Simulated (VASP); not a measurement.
# Ga2O3 (R-3c) in VASP: settings compared

Aim: see how the results for Ga2O3 move with the level of theory and the settings. Levels: PBE, r2SCAN. Tasks: single point.

All numbers are computed with VASP 6.6.1; they aren't measurements. Logs are shortened: lines on timing, memory, paths and dates and some standing lists are left out, and cuts for length are marked.

**1. The cell of the first run**

Symmetry: R-3c, No. 167, trigonal system. Conventional cell: a = 5.058 Å, b = 5.058 Å, c = 13.624 Å, α = 90.00°, β = 90.00°, γ = 120.00°. Ga (site symmetry 3) has 6 O at 1.95 to 2.10 Å within 2.6 Å. Within 2.9 Å of O (site symmetry 2) lie 4 Ga at 1.95 to 2.10 Å and 8 O at 2.66 to 2.88 Å.

**2. Single point, PBE**

The input, INCAR:

```
SYSTEM = Ga2O3
PREC     = Accurate       ! precision mode
ENCUT    = 520            ! plane-wave cutoff, eV
EDIFF    = 1E-7           ! SCF threshold, eV
ISMEAR   = 0              ! smearing method
SIGMA    = 0.01           ! smearing width, eV
LREAL    = .FALSE.        ! projectors in reciprocal space
LASPH    = .TRUE.         ! aspherical terms in the spheres
NELM     = 100            ! most SCF steps
ALGO     = Normal         ! electronic algorithm
ISIF     = 2              ! what is computed and relaxed
LWAVE    = .FALSE.        ! write WAVECAR
LCHARG   = .FALSE.        ! write CHGCAR
GGA      = PE             ! functional
NBANDS   = 55             ! bands
ISYM     = 0
```

The input, KPOINTS:

```
Automatic mesh
0
Gamma
  1 2 2
  0.25 0.25 0.25
```

The input, POSCAR:

```
Ga2O3
1.0
    2.5289754500      1.4601046700      4.5413080100
   -2.5289754450      1.4601046700      4.5413080050
    0.0000000000     -2.9202092900      4.5413080200
Ga O
4 6
Direct
    0.8558413500      0.8558413500      0.8558413500
    0.6441586500      0.6441586500      0.6441586500
    0.1441586500      0.1441586500      0.1441586500
    0.3558413500      0.3558413500      0.3558413500
    0.7500000000      0.4469003100      0.0530996900
    0.4469003100      0.0530996900      0.7500000000
    0.0530996900      0.7500000000      0.4469003100
    0.2500000000      0.5530996900      0.9469003100
    0.9469003100      0.2500000000      0.5530996900
    0.5530996900      0.9469003100      0.2500000000
```

Potentials or basis: VASP PAW PBE potentials, release 64 (Ga_d, O).

Run with:

```bash
> cat potpaw_PBE.64/Ga_d/POTCAR potpaw_PBE.64/O/POTCAR > POTCAR
> mpirun -np 1 vasp_std > vasp.out
```

OUTCAR:

```text
SYSTEM = Ga2O3
   PREC = Accurate
   ENCUT = 520
   EDIFF = 1E-7
   ISMEAR = 0
   LREAL = .FALSE.
   LASPH = .TRUE.
   NELM = 100
   ISIF = 2
   GGA = PE
   ISYM = 0

 ion  position               nearest neighbor table
   1  0.856  0.856  0.856-  10 1.95   9 1.95   8 1.95   7 2.10   5 2.10   6 2.10   2 2.88
   2  0.644  0.644  0.644-  10 1.95   9 1.95   8 1.95   5 2.10   6 2.10   7 2.10   1 2.88
   3  0.144  0.144  0.144-   6 1.95   7 1.95   5 1.95   9 2.10   8 2.10  10 2.10   4 2.88
   4  0.356  0.356  0.356-   6 1.95   7 1.95   5 1.95   8 2.10  10 2.10   9 2.10   3 2.88
   5  0.750  0.447  0.053-   4 1.95   3 1.95   2 2.10   1 2.10
   6  0.447  0.053  0.750-   3 1.95   4 1.95   2 2.10   1 2.10
   7  0.053  0.750  0.447-   3 1.95   4 1.95   1 2.10   2 2.10
   8  0.250  0.553  0.947-   2 1.95   1 1.95   4 2.10   3 2.10
   9  0.947  0.250  0.553-   1 1.95   2 1.95   3 2.10   4 2.10
  10  0.553  0.947  0.250-   1 1.95   2 1.95   4 2.10   3 2.10

IMPORTANT INFORMATION: All symmetrisations will be switched off!
NOSYMM: (Re-)initialisation of all symmetry stuff for point group C_1.

----------------------------------------------------------------------------------------

                                     Primitive cell

  volume of cell :     100.6146

  direct lattice vectors                    reciprocal lattice vectors
     2.528975450  1.460104670  4.541308010     0.197708523  0.114147069  0.073400291
    -2.528975445  1.460104670  4.541308005    -0.197708523  0.114147069  0.073400291
     0.000000000 -2.920209290  4.541308020    -0.000000000 -0.228294138  0.073400293

  length of vectors
     5.399175948  5.399175941  5.399175940     0.239803703  0.239803704  0.239803704

  position of ions in fractional coordinates (direct lattice)
     0.855841350  0.855841350  0.855841350
     0.644158650  0.644158650  0.644158650
     0.144158650  0.144158650  0.144158650
     0.355841350  0.355841350  0.355841350
     0.750000000  0.446900310  0.053099690
     0.446900310  0.053099690  0.750000000
     0.053099690  0.750000000  0.446900310
     0.250000000  0.553099690  0.946900310
     0.946900310  0.250000000  0.553099690
     0.553099690  0.946900310  0.250000000

  ion indices of the primitive-cell ions
   primitive index   ion index
                 1           1
                 2           2
                 3           3
                 4           4
                 5           5
                 6           6
                 7           7
                 8           8
                 9           9
                10          10

[... 84 lines left out ...]
   NUPDOWN=      -1.0000    fix difference up-down
   EMIN   =  10.00;   EMAX   =-10.00  energy-range for DOS
   EFERMI =   0.00;   METHOD = LEGACY
   ISMEAR =     0;   SIGMA  =   0.01  broadening in eV -4-tet -1-fermi 0-gaus
   EFERMI_NEDOS =   21; number of points for ismear=-14 and -15
   IALGO  =     38    algorithm
   IMIX   =      4    mixing-type and parameters
     AMIX     =   0.40;   BMIX     =  1.00
     AMIX_MAG =   1.60;   BMIX_MAG =  1.00
  volume/ion in A,a.u.               =      10.06        67.90
  Fermi-wavevector in a.u.,A,eV,Ry     =   1.565605  2.958564 33.349486  2.451118
  Thomas-Fermi vector in A             =   2.668056
   LORBIT       =      0    0 simple, 1 ext, 2 COOP (PROOUT), +10 PAW based schemes
   GGA     = PE    functional components
   LHFCALC =     F    Hartree Fock is set to
   AEXX    =    0.0000 exact exchange contribution
   IVDW    =     0    specifies the selected vdW correction
   LEPSILON=     F    determine dielectric tensor
   LRPA    =     F    only Hartree local field effects (RPA)
 non-spin polarized calculation
 Gauss-broadening in eV      SIGMA  =   0.01
  energy-cutoff  :      520.00
  volume of cell :      100.61
 maximum number of plane-waves:      2718
 NGX is ok and might be reduce to    40

 number of electron      88.0000003 magnetization

 Free energy of the ion-electron system (eV)
  ---------------------------------------------------
  ext. energy  EPLUGINS =         0.00000000
  ---------------------------------------------------
  free energy    TOTEN  =       -59.34753854 eV

  energy without entropy =      -59.34753854  energy(sigma->0) =      -59.34753854

 E-fermi :   4.0771     XC(G=0): -11.9603

 val. band max:        4.0148223159   @ k =   0.2500   0.1250   0.1250
 cond. band min:       7.5948244285   @ k =   0.2500   0.1250   0.1250
 fundamental gap:      3.5800021126
 Fermi energy:         4.0770670852

 k-point     1 :       0.2500    0.1250    0.1250
  band No.  band energies     occupation
      1     -14.4144      2.00000
      2     -12.8855      2.00000
      3     -12.7251      2.00000
      4     -12.7128      2.00000
      5     -12.7125      2.00000
      6     -12.6723      2.00000
[... 221 lines left out ...]
     54      15.7365      0.00000
     55      16.4090      0.00000

------------------------ aborting loop because EDIFF is reached ----------------------------------------

  FORCE on cell =-STRESS in cart. coord.  units (eV):
  Direction    XX          YY          ZZ          XY          YZ          ZX
  --------------------------------------------------------------------------------------
  -------------------------------------------------------------------------------------
  Total        0.5721681      0.6408114      0.4292724     -0.0594176     -0.0519259     -0.0898760
  in kB        9.1111553     10.2042240      6.8356960     -0.9461605     -0.8268636     -1.4311774
  external PRESSURE =       8.7170251 kB  Pullay stress =       0.0000000 kB

 VOLUME and BASIS-vectors are now :
 -----------------------------------------------------------------------------
  energy-cutoff  :      520.00
  volume of cell :      100.61
      direct lattice vectors                 reciprocal lattice vectors
     2.528975450  1.460104670  4.541308010     0.197708523  0.114147069  0.073400291
    -2.528975445  1.460104670  4.541308005    -0.197708523  0.114147069  0.073400291
     0.000000000 -2.920209290  4.541308020    -0.000000000 -0.228294138  0.073400293

 POSITION                                       TOTAL-FORCE (eV/Angst)
 -----------------------------------------------------------------------------------
      0.00000      0.00000     11.65992        -0.000962      0.001675      0.008910
      0.00000      0.00000      8.77597        -0.000976      0.001680     -0.008894
      0.00000      0.00000      1.96401         0.000952     -0.001692     -0.008908
      0.00000      0.00000      4.84796         0.000980     -0.001652      0.008882
      0.76653      1.59254      5.67664        -0.005731      0.009808     -0.000069
      0.99591     -1.46010      5.67664        -0.006580     -0.003556     -0.003196
     -1.76244     -0.13243      5.67664         0.006467      0.003908      0.003105
     -0.76653     -1.59254      7.94729         0.005761     -0.009919      0.000068
      1.76244      0.13243      7.94729        -0.006396     -0.003827     -0.003112
     -0.99591      1.46010      7.94729         0.006486      0.003575      0.003214
 -----------------------------------------------------------------------------------
    total drift:                                0.000051     -0.000004      0.000082

  FREE ENERGIE OF THE ION-ELECTRON SYSTEM (eV)
  ---------------------------------------------------
  free  energy   TOTEN  =       -59.3475385435 eV

  energy  without entropy=      -59.3475385435  energy(sigma->0) =      -59.34753854
```

stdout:

```text
POSCAR found type information on POSCAR GaO
 POSCAR found :  2 types and      10 ions
 scaLAPACK will be used
 LDA part: xc-table for (Slater+PW92), standard interpolation
 -----------------------------------------------------------------------------
|                                                                             |
|           W    W    AA    RRRRR   N    N  II  N    N   GGGG   !!!           |
|           W    W   A  A   R    R  NN   N  II  NN   N  G    G  !!!           |
|           W    W  A    A  R    R  N N  N  II  N N  N  G       !!!           |
|           W WW W  AAAAAA  RRRRR   N  N N  II  N  N N  G  GGG   !            |
|           WW  WW  A    A  R   R   N   NN  II  N   NN  G    G                |
|           W    W  A    A  R    R  N    N  II  N    N   GGGG   !!!           |
|                                                                             |
|     Your reciprocal lattice and k-lattice belong to different lattice       |
|     classes:                                                                |
|                                                                             |
|        The reciprocal lattice is rhombohedral (trigonal),                   |
|        whereas your k-lattice is base-centered monoclinic.                  |
|                                                                             |
|     Results are often still useful ...                                      |
|                                                                             |
 -----------------------------------------------------------------------------

 POSCAR, INCAR and KPOINTS ok, starting setup
 FFT: planning ... GRIDC
 FFT: planning ... GRID_SOFT
 FFT: planning ... GRID
 WAVECAR not read
 entering main loop
```

Wall time 44 s (1 thread of Intel Xeon 6975P-C (Granite Rapids), shared host); peak memory 0.23 GiB.

What came out:

```yaml
Free_energy: -59.3475 eV
Pressure: 0.9 GPa
Largest_force: 0.011 eV/Å
Band_gap_on_the_k_mesh: 3.58 eV
```

Forces in eV/Å, atoms in the order of the input:
```
Ga  -0.001  0.002  0.009
Ga  -0.001  0.002 -0.009
Ga   0.001 -0.002 -0.009
Ga   0.001 -0.002  0.009
O   -0.006  0.010  0.000
O   -0.007 -0.004 -0.003
O    0.006  0.004  0.003
O    0.006 -0.010  0.000
O   -0.006 -0.004 -0.003
O    0.006  0.004  0.003
```

Caveat: the k points lie up to 0.58 Å⁻¹ apart; a shifted mesh leaves out Γ, where band edges can lie. A k mesh can miss the band edges.

(Part 1 of 2 ends here.)
